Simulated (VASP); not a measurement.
**MgS: single point with PBEsol**

Crystal: MgS.

```
Mg S
1.0
     4.00456    0.00000    0.00000
     0.00000    5.66330    0.00000
     0.00000    0.00000    3.98667
Mg S
2 2
Direct
  0.00000 0.00000 0.00000
  0.50000 0.50000 0.50000
  0.00000 0.25000 0.50000
  0.50000 0.75000 0.00000
```

| Quantity | Value |
| --- | --- |
| Program | VASP 6.6.1 |
| Task | single point |
| Functional | PBEsol |
| Potentials or basis | VASP PAW PBE potentials, release 64 (Mg, S) |
| Cutoff | 600 eV |
| k mesh | 4 × 4 × 4 |
| Occupations | gaussian, width 0.1 eV |
| Spin | no spin polarisation |

The pressure is -0.1 GPa and the largest force is 0.027 eV/Å. The band gap on the k mesh is 3.30 eV.

Forces on the atoms (eV/Å):
```
Mg   0.000 -0.027  0.000
Mg   0.000 -0.027  0.000
S    0.000  0.027  0.000
S    0.000  0.027  0.000
```

Stress tensor (GPa, compression positive):
```
-0.30  0.00  0.00
 0.00 -0.26  0.00
 0.00  0.00  0.17
```

Levels at points of the mesh, in eV from the valence-band top:
| k point | band 4 | band 5 | band 6 | band 7 | band 8 | band 9 | band 10 | band 11 | band 12 | band 13 |
| --- | --- | --- | --- | --- | --- | --- | --- | --- | --- | --- |
| (0.00, 0.00, 0.00) | -1.07 | -1.04 | -0.01 | -0.01 | 0.00 | 3.30 | 3.70 | 5.55 | 7.84 | 7.87 |
| (0.50, 0.00, 0.00) | -2.48 | -1.45 | -1.45 | -0.35 | -0.35 | 6.28 | 6.28 | 6.70 | 6.70 | 7.88 |
| (0.00, 0.50, 0.00) | -1.80 | -0.60 | -0.60 | -0.57 | -0.57 | 5.01 | 5.01 | 6.44 | 6.44 | 8.27 |
| (0.50, 0.50, 0.00) | -3.21 | -0.34 | -0.34 | -0.33 | -0.33 | 5.01 | 5.01 | 7.52 | 7.52 | 7.57 |
| (0.00, 0.00, 0.50) | -2.49 | -1.44 | -1.44 | -0.36 | -0.36 | 6.26 | 6.26 | 6.68 | 6.68 | 7.87 |
| (0.50, 0.00, 0.50) | -2.87 | -1.07 | -1.07 | -1.07 | -1.07 | 3.69 | 3.69 | 5.53 | 5.53 | 11.06 |
| (0.00, 0.50, 0.50) | -3.21 | -0.35 | -0.35 | -0.34 | -0.34 | 4.99 | 4.99 | 7.52 | 7.52 | 7.53 |
| (0.50, 0.50, 0.50) | -2.34 | -1.89 | -1.89 | -1.38 | -1.38 | 5.37 | 5.37 | 7.89 | 7.89 | 8.06 |

It took 49 s on 1 thread of Intel(R) Xeon(R) Processor (Emerald Rapids) (shared host), peak memory 0.23 GiB.

Caveat: the PAW data sets were made with another functional, which shifts forces and pressure a little. A k mesh can miss the band edges.
